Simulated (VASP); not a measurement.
# Si62As (a cell with a defect) in VASP: relaxation of the atoms with LDA

Aim: the relaxation of the atoms of Si62As (a cell with a defect) with LDA.

Program: VASP 6.6.1. These are calculated values, not measurements. Logs are shortened: lines on timing, memory, paths and dates and some standing lists are left out, and cuts for length are marked.

## (1) The cell of the first run

The cell holds a defect, 63 atoms: a = 10.860 Å, b = 10.860 Å, c = 10.860 Å, α = 90.00°, β = 90.00°, γ = 90.00°.

## (2) Relaxation of the atoms, LDA, collinear spin

Contents of INCAR:

```
SYSTEM = Si62As
  ALGO = Normal
  EDIFF = 1E-7
  EDIFFG = -0.03
  ENCUT = 520
  IBRION = 2
  ISIF = 2
  ISMEAR = 0
  ISPIN = 2
  LASPH = .TRUE.
  LCHARG = .FALSE.
  LORBIT = 11
  LREAL = Auto
  LUSENCCL = .FALSE.
  LWAVE = .FALSE.
  MAGMOM = 0 0 0 0 0 0 0 0 0 0 0 0 0 0 0 0 0 0 0 0 0 0 0 0 0 0 0 0 0 0 0 0 0 0 0 0 0 0 0 0 0 0 0 0 0 0 0 0 0 0 0 0 0 0 0 0 0 0 0 0 0 0 1
  NELM = 150
  NSW = 80
  PREC = Accurate
  SIGMA = 0.05
```

Contents of KPOINTS:

```
k-points
0
G
  1 1 1
  0 0 0
```

Contents of POSCAR:

```
Si62As
1.0
   10.8600000000      0.0000000000      0.0000000000
    0.0000000000     10.8600000000      0.0000000000
    0.0000000000      0.0000000000     10.8600000000
Si As
62 1
Direct
    0.4957049000     -0.0046729000     -0.0027533000
    0.6271058000      0.1250552000      0.1192914000
    0.7467372000      0.2503074000     -0.0023125000
    0.8756303000      0.3772459000      0.1252016000
    0.7487525000     -0.0026468000      0.2486360000
    0.8765426000      0.1207764000      0.3736772000
   -0.0022557000      0.0010652000     -0.0072716000
    0.1274568000      0.1212953000      0.1275901000
    0.2561652000      0.2526105000     -0.0051644000
    0.3747995000      0.3715722000      0.1225431000
    0.5001872000      0.5013910000     -0.0004594000
    0.6276274000      0.6258875000      0.1242650000
    0.7552990000      0.7510701000      0.0023152000
    0.8715143000      0.8747064000      0.1288798000
    0.2543608000      0.0016339000      0.2517600000
    0.3770480000      0.1247987000      0.3735927000
    0.4965378000      0.2507311000      0.2498632000
    0.8726909000      0.6274152000      0.3736494000
    0.5019655000      0.0017321000      0.4955532000
    0.6257077000      0.1291471000      0.6275078000
    0.7530795000      0.2489571000      0.4999789000
    0.8736634000      0.3736830000      0.6262541000
    0.7566866000     -0.0007795000      0.7477414000
    0.8777429000      0.1284475000      0.8704108000
    0.0059371000      0.4954599000     -0.0015531000
    0.1280794000      0.6264911000      0.1246214000
    0.2506761000      0.7466304000      0.0055141000
    0.3718763000      0.8752302000      0.1273138000
   -0.0010404000      0.2469774000      0.2504567000
    0.1260892000      0.3751581000      0.3762992000
    0.2509632000      0.5014244000      0.2517108000
    0.3762482000      0.6217513000      0.3723962000
    0.5001851000      0.7481074000      0.2518294000
    0.6211268000      0.8727314000      0.3757572000
   -0.0021288000      0.0051418000      0.5020204000
    0.1270257000      0.1234971000      0.6247065000
    0.2495004000      0.2465567000      0.4984904000
    0.3768695000      0.3734096000      0.6275482000
    0.4987615000      0.4998467000      0.4982541000
    0.6188190000      0.6274551000      0.6257313000
    0.7514568000      0.7504660000      0.4943786000
    0.8742028000      0.8782860000      0.6241943000
    0.2538853000      0.0011185000      0.7478770000
    0.3756945000      0.1222971000      0.8742982000
    0.4979687000      0.2496218000      0.7467498000
    0.6249197000      0.3740010000      0.8756175000
    0.7511503000      0.4994715000      0.7555570000
    0.8805185000      0.6266277000      0.8732480000
    0.0020763000      0.7472631000      0.2483043000
    0.1263867000      0.8749728000      0.3788943000
    0.0005823000      0.5022184000      0.4998902000
    0.1279225000      0.6245119000      0.6260622000
    0.2492017000      0.7507638000      0.4992789000
    0.3734095000      0.8718028000      0.6261746000
   -0.0027677000      0.2491124000      0.7508612000
    0.1225748000      0.3803769000      0.8751841000
    0.2507130000      0.5030453000      0.7499016000
    0.3775996000      0.6245017000      0.8736561000
    0.5021780000      0.7476080000      0.7452553000
    0.6281672000      0.8754288000      0.8735066000
   -0.0016057000      0.7473968000      0.7500409000
    0.1236863000      0.8801146000      0.8718516000
    0.7549693000      0.4983945000      0.2520529000
```

Potentials or basis: VASP PAW LDA potentials, release 64 (Si, As).

Command:

```bash
cat potpaw_LDA.64/Si/POTCAR potpaw_LDA.64/As/POTCAR > POTCAR
mpirun -np 1 vasp_gam > vasp.out
```

OUTCAR:

```text
SYSTEM = Si62As
   EDIFF = 1E-7
   EDIFFG = -0.03
   ENCUT = 520
   IBRION = 2
   ISIF = 2
   ISMEAR = 0
   ISPIN = 2
   LASPH = .TRUE.
   LORBIT = 11
   LREAL = Auto
   NELM = 150
   NSW = 80
   PREC = Accurate

 ion  position               nearest neighbor table
   1  0.496  0.995  0.997-  44 2.32  28 2.35  60 2.36   2 2.40
   2  0.627  0.125  0.119-   3 2.30   5 2.38   1 2.40  17 2.43
   3  0.747  0.250  0.998-   2 2.30  46 2.30  24 2.38   4 2.40
   4  0.876  0.377  0.125-  63 2.31  25 2.35  29 2.38   3 2.40
   5  0.749  0.997  0.249-  14 2.29   6 2.36   2 2.38  34 2.38
   6  0.877  0.121  0.374-  35 2.29  29 2.33   5 2.36  21 2.37
[... 8 lines left out ...]
  15  0.254  0.002  0.252-  16 2.31  28 2.31   8 2.33  50 2.39
  16  0.377  0.125  0.374-  15 2.31  17 2.32  19 2.32  37 2.35
  17  0.497  0.251  0.250-  16 2.32  10 2.32   2 2.43
[... 43 lines left out ...]
  61  0.998  0.747  0.750-  48 2.27  52 2.36  62 2.38  42 2.39
  62  0.124  0.880  0.872-   7 2.31  43 2.35  61 2.38  27 2.47
  63  0.755  0.498  0.252-  18 2.31   4 2.31  12 2.40

  LATTYP: Found a simple cubic cell.
 ALAT       =    10.8600000000

  Lattice vectors:

 A1 = (  10.8600000000,   0.0000000000,   0.0000000000)
 A2 = (   0.0000000000,  10.8600000000,   0.0000000000)
 A3 = (   0.0000000000,   0.0000000000,  10.8600000000)

Analysis of symmetry for initial positions (statically):
=====================================================================
 Subroutine PRICEL returns:
 Original cell was already a primitive cell.

 Routine SETGRP: Setting up the symmetry group for a
 simple cubic supercell.

 Subroutine GETGRP returns: Found  1 space group operations
 (whereof  1 operations were pure point group operations)
 out of a pool of 48 trial point group operations.

The static configuration has the point symmetry C_1 .

Analysis of symmetry for dynamics (positions and initial velocities):
=====================================================================
 Subroutine PRICEL returns:
 Original cell was already a primitive cell.

 Routine SETGRP: Setting up the symmetry group for a
 simple cubic supercell.

 Subroutine GETGRP returns: Found  1 space group operations
 (whereof  1 operations were pure point group operations)
 out of a pool of 48 trial point group operations.

The dynamic configuration has the point symmetry C_1 .

Analysis of structural, dynamic, and magnetic symmetry:
=====================================================================
 Subroutine PRICEL returns:
 Original cell was already a primitive cell.

 Routine SETGRP: Setting up the symmetry group for a
 simple cubic supercell.

 Subroutine GETGRP returns: Found  1 space group operations
 (whereof  1 operations were pure point group operations)
 out of a pool of 48 trial point group operations.

The overall configuration has the point symmetry C_1 .

 Subroutine INISYM returns: Found  1 space group operations
 (whereof  1 operations are pure point group operations),
 and found     1 'primitive' translations

----------------------------------------------------------------------------------------

                                     Primitive cell

  volume of cell :    1280.8241

  direct lattice vectors                    reciprocal lattice vectors
    10.860000000  0.000000000  0.000000000     0.092081031  0.000000000  0.000000000
     0.000000000 10.860000000  0.000000000     0.000000000  0.092081031  0.000000000
     0.000000000  0.000000000 10.860000000     0.000000000  0.000000000  0.092081031

  length of vectors
    10.860000000 10.860000000 10.860000000     0.092081031  0.092081031  0.092081031
[... 187 lines left out ...]
   POTIM  = 0.5000    time-step for ionic-motion
   TEBEG  =    0.0;   TEEND  =   0.0 temperature during run
   PSTRESS=    0.0 pullay stress
   NELECT =     253.0000    total number of electrons
   NUPDOWN=      -1.0000    fix difference up-down
   EMIN   =  10.00;   EMAX   =-10.00  energy-range for DOS
   EFERMI =   0.00;   METHOD = LEGACY
   ISMEAR =     0;   SIGMA  =   0.05  broadening in eV -4-tet -1-fermi 0-gaus
   EFERMI_NEDOS =   21; number of points for ismear=-14 and -15
   IALGO  =     38    algorithm
   IMIX   =      4    mixing-type and parameters
     AMIX     =   0.40;   BMIX     =  1.00
     AMIX_MAG =   1.60;   BMIX_MAG =  1.00
  volume/ion in A,a.u.               =      20.33       137.20
  Fermi-wavevector in a.u.,A,eV,Ry     =   0.953422  1.801706 12.367880  0.909014
  Thomas-Fermi vector in A             =   2.082076
   LORBIT       =     11    0 simple, 1 ext, 2 COOP (PROOUT), +10 PAW based schemes
   GGA     = CA    functional components
   LHFCALC =     F    Hartree Fock is set to
   AEXX    =    0.0000 exact exchange contribution
   IVDW    =     0    specifies the selected vdW correction
   LEPSILON=     F    determine dielectric tensor
   LRPA    =     F    only Hartree local field effects (RPA)
 conjugate gradient relaxation of ions
 spin polarized calculation
 Gauss-broadening in eV      SIGMA  =   0.05
  energy-cutoff  :      520.00
  volume of cell :     1280.82
 maximum number of plane-waves:     17229
 NGX is ok and might be reduce to    84

--------------------------------------- Ionic step        1  -------------------------------------------

 number of electron     252.9999997 magnetization       0.6461678

 Free energy of the ion-electron system (eV)
  ---------------------------------------------------
  ext. energy  EPLUGINS =         0.00000000
  ---------------------------------------------------
  free energy    TOTEN  =      -364.16577059 eV

  energy without entropy =     -364.12716296  energy(sigma->0) =     -364.14646678

------------------------ aborting loop because EDIFF is reached ----------------------------------------

  FORCE on cell =-STRESS in cart. coord.  units (eV):
  Direction    XX          YY          ZZ          XY          YZ          ZX
  --------------------------------------------------------------------------------------
  -------------------------------------------------------------------------------------
  Total       -4.9077905     -6.4777268     -5.5289240     -0.5060546     -0.5305935     -4.8189093
  in kB       -6.1391341     -8.1029607     -6.9161073     -0.6330215     -0.6637172     -6.0279530
  external PRESSURE =      -7.0527341 kB  Pullay stress =       0.0000000 kB
[... 272 lines left out ...]
  FREE ENERGIE OF THE ION-ELECTRON SYSTEM (eV)
  ---------------------------------------------------
  free  energy   TOTEN  =      -365.3264722649 eV

  energy  without entropy=     -365.2776800904  energy(sigma->0) =     -365.30207618

[... ionic steps 4 to 13 ...]

--------------------------------------- Ionic step       14  -------------------------------------------

 number of electron     252.9999985 magnetization       0.0001135

------------------------ aborting loop because EDIFF is reached ----------------------------------------
[... 189 lines left out ...]
--------------------------------------- Ionic step       16  -------------------------------------------

 number of electron     252.9999987 magnetization       0.0000544

 Free energy of the ion-electron system (eV)
  ---------------------------------------------------
  ext. energy  EPLUGINS =         0.00000000
  ---------------------------------------------------
  free energy    TOTEN  =      -365.51587026 eV

  energy without entropy =     -365.46982163  energy(sigma->0) =     -365.49284595

 E-fermi :   6.1674     XC(G=0):  -9.5479

 val. band max:        5.7703565978   @ k =   0.0000   0.0000   0.0000
 cond. band min:       6.1912995338   @ k =   0.0000   0.0000   0.0000
 fundamental gap:      0.4209429360
 Fermi energy:         6.1674109708

 spin component 1

 k-point     1 :       0.0000    0.0000    0.0000
  band No.  band energies     occupation
      1      -6.4231      1.00000
      2      -5.8790      1.00000
      3      -5.2366      1.00000
      4      -5.2364      1.00000
      5      -5.2279      1.00000
      6      -5.2271      1.00000
[... 130 lines left out ...]
    137       6.6870      0.00000
    138       6.8007      0.00000
 Fermi energy:         6.1674109708

 spin component 2

 k-point     1 :       0.0000    0.0000    0.0000
  band No.  band energies     occupation
      1      -6.4231      1.00000
      2      -5.8790      1.00000
      3      -5.2366      1.00000
      4      -5.2363      1.00000
      5      -5.2279      1.00000
      6      -5.2271      1.00000
[... 130 lines left out ...]
    137       6.6870      0.00000
    138       6.8008      0.00000
 [bands above 138 left out]

------------------------ aborting loop because EDIFF is reached ----------------------------------------

  FORCE on cell =-STRESS in cart. coord.  units (eV):
  Direction    XX          YY          ZZ          XY          YZ          ZX
  --------------------------------------------------------------------------------------
  -------------------------------------------------------------------------------------
  Total       -9.5823965     -9.6520512     -9.4778504      4.4975833     -4.5233846     -4.5344930
  in kB      -11.9865787    -12.0737096    -11.8558025      5.6260076     -5.6582824     -5.6721779
  external PRESSURE =     -11.9720303 kB  Pullay stress =       0.0000000 kB
[... 78 lines left out ...]
  FREE ENERGIE OF THE ION-ELECTRON SYSTEM (eV)
  ---------------------------------------------------
  free  energy   TOTEN  =      -365.5158702641 eV

  energy  without entropy=     -365.4698216336  energy(sigma->0) =     -365.49284595

 reached required accuracy - stopping structural energy minimisation

 total charge

# of ion       s       p       d       tot
------------------------------------------
    1        0.753   0.945   0.000   1.698
    2        0.748   0.953   0.000   1.701
    3        0.747   0.963   0.000   1.710
    4        0.749   0.932   0.000   1.681
    5        0.746   0.967   0.000   1.712
    6        0.748   0.952   0.000   1.701
[... 55 lines left out ...]
   62        0.745   0.964   0.000   1.708
   63        1.286   1.474   0.037   2.797
--------------------------------------------------
tot         47.757  60.607   0.037 108.401

 magnetization (x)

# of ion       s       p       d       tot
------------------------------------------
    1        0.000   0.000   0.000   0.000
    2        0.000   0.000   0.000   0.000
    3        0.000   0.000   0.000   0.000
    4        0.000   0.000   0.000   0.000
    5       -0.000   0.000   0.000   0.000
    6        0.000   0.000   0.000   0.000
[... 55 lines left out ...]
   62       -0.000  -0.000   0.000  -0.000
   63       -0.000   0.000   0.000   0.000
--------------------------------------------------
tot          0.000   0.000   0.000   0.000
```

It took 8.8 min on 1 × NVIDIA H100 80GB with 1 thread of Intel Xeon 8481C, shared host; peak memory 1.8 GiB.

Results:

- Free energy: -365.5159 eV
- Energy gained by relaxing: 21.4 meV/atom
- Ionic steps: 16
- Pressure after relaxing: -1.2 GPa
- Largest force after relaxing: 0.023 eV/Å
- Net moment: 0.00 μB per cell
- Valence electrons inside the program's atomic spheres: Si 1.70, 1.71, 1.68, 1.66 (each value once); As 2.80

Forces in eV/Å, atoms in the order of the input:
```
Si  -0.001 -0.005 -0.009
Si   0.007 -0.007  0.001
Si   0.008  0.007 -0.003
Si  -0.012  0.003  0.004
Si   0.007  0.006  0.002
Si  -0.001 -0.007 -0.012
Si   0.004 -0.005  0.004
Si   0.002 -0.004  0.000
Si  -0.008 -0.005  0.009
Si  -0.012  0.005 -0.005
Si   0.007 -0.001 -0.006
Si   0.001  0.002 -0.008
Si  -0.007  0.016 -0.002
Si   0.004  0.009  0.002
Si  -0.010 -0.011  0.003
Si  -0.010 -0.002 -0.004
Si  -0.012 -0.016  0.000
Si   0.006 -0.007 -0.003
Si   0.008 -0.005 -0.004
Si  -0.004  0.001 -0.003
Si   0.011 -0.015  0.013
Si  -0.002  0.003  0.008
Si  -0.006 -0.007  0.009
Si  -0.009 -0.007  0.005
Si   0.007  0.000 -0.008
Si   0.008 -0.005  0.011
Si   0.002  0.016  0.000
Si  -0.010  0.000  0.001
Si   0.001  0.002 -0.002
Si   0.013 -0.002 -0.006
Si   0.004 -0.001 -0.008
Si  -0.007  0.007 -0.013
Si  -0.002  0.006 -0.003
Si   0.010  0.008  0.000
Si   0.000  0.000  0.011
Si  -0.006  0.004  0.000
Si   0.010  0.003 -0.006
Si  -0.004 -0.001  0.011
Si  -0.012  0.018  0.007
Si   0.007  0.013  0.010
Si   0.001  0.004 -0.003
Si   0.000 -0.010  0.012
Si  -0.002  0.002  0.005
Si   0.003  0.000  0.005
Si   0.007  0.010  0.001
Si  -0.001  0.002  0.002
Si   0.002  0.000 -0.006
Si   0.006 -0.007 -0.001
Si  -0.006  0.001  0.004
Si   0.004  0.004  0.005
Si   0.001  0.008 -0.006
Si  -0.011 -0.002  0.010
Si  -0.008  0.003  0.008
Si   0.012 -0.005  0.001
Si  -0.004 -0.005 -0.002
Si   0.004 -0.008 -0.010
Si  -0.016 -0.014  0.002
Si   0.003 -0.005  0.005
Si   0.004 -0.005 -0.003
Si  -0.018  0.000 -0.001
Si   0.006  0.007 -0.012
Si   0.009  0.008 -0.004
As   0.011 -0.004 -0.018
```

The path:
```csv
step,energy change (eV),largest force (eV/Å),pressure (GPa)
1,0.0000,1.9856,-0.71
2,-1.1607,0.6903,-1.01
3,-1.1607,0.6894,-1.01
4,-1.2513,0.4953,-1.05
5,-1.2671,0.3691,-1.07
6,-1.2982,0.2543,-1.09
7,-1.3088,0.1665,-1.12
8,-1.3282,0.0929,-1.14
9,-1.3317,0.1050,-1.16
10,-1.3397,0.0649,-1.18
11,-1.3409,0.0860,-1.19
12,-1.3455,0.0416,-1.20
13,-1.3458,0.0468,-1.20
14,-1.3482,0.0337,-1.20
15,-1.3485,0.0348,-1.20
16,-1.3501,0.0232,-1.20
```

Final structure:
```xyz
63
Lattice="10.8600 0.0000 0.0000 0.0000 10.8600 0.0000 0.0000 0.0000 10.8600" Properties=species:S:1:pos:R:3 pbc="T T T"
Si    5.4344    0.0101    0.0104
Si    6.8185    1.3875    1.3703
Si    8.1574    2.7425    0.0009
Si    9.5055    4.1155    1.3557
Si    8.1476   10.8569    2.7118
Si    9.4884    1.3882    4.0426
Si    0.0100    0.0173   10.8498
Si    1.3729    1.3680    1.3592
Si    2.7378    2.7117    0.0088
Si    4.1112    4.0987    1.3708
Si    5.4660    5.4384    0.0016
Si    6.8419    6.7827    1.3563
Si    8.1778    8.1419   10.8531
Si    9.5174    9.5219    1.3424
Si    2.7113   10.8473    2.7183
Si    4.0778    1.3577    4.0730
Si    5.4097    2.6882    2.7152
Si    9.5103    6.7908    4.0222
Si    5.4338   10.8590    5.4272
Si    6.7900    1.3530    6.7865
Si    8.1417    2.6874    5.4525
Si    9.4903    4.0981    6.7492
Si    8.1467   10.8464    8.1543
Si    9.5045    1.3719    9.4884
Si    0.0060    5.4509   10.8539
Si    1.3836    6.7940    1.3414
Si    2.7368    8.1469   10.8493
Si    4.0909    9.5059    1.3604
Si   10.8591    2.7415    2.7023
Si    1.3674    4.0740    4.0666
Si    2.7201    5.4268    2.7131
Si    4.1151    6.7610    4.0447
Si    5.4659    8.1333    2.7034
Si    6.7924    9.5080    4.0666
Si   10.8513    0.0117    5.4246
Si    1.3628    1.3546    6.7809
Si    2.7148    2.7110    5.4266
Si    4.0738    4.0621    6.7856
Si    5.4123    5.4074    5.4507
Si    6.8172    6.7627    6.7476
Si    8.1569    8.1369    5.3963
Si    9.5014    9.5089    6.7697
Si    2.7103   10.8483    8.1495
Si    4.0794    1.3538    9.4977
Si    5.4327    2.7082    8.1425
Si    6.7934    4.0722    9.4893
Si    8.1486    5.4261    8.1401
Si    9.5184    6.7938    9.4759
Si    0.0125    8.1490    2.6834
Si    1.3607    9.4945    4.0676
Si   10.8599    5.4398    5.3968
Si    1.3759    6.7801    6.7703
Si    2.7407    8.1275    5.4248
Si    4.0786    9.5036    6.7808
Si   10.8545    2.7146    8.1239
Si    1.3581    4.0726    9.5062
Si    2.7110    5.4228    8.1551
Si    4.0930    6.7828    9.4886
Si    5.4363    8.1316    8.1228
Si    6.7976    9.4932    9.5053
Si    0.0113    8.1473    8.1229
Si    1.3600    9.4995    9.4999
As    7.9991    5.2772    2.8708
```

Caveat: the k points lie up to 0.58 Å⁻¹ apart.
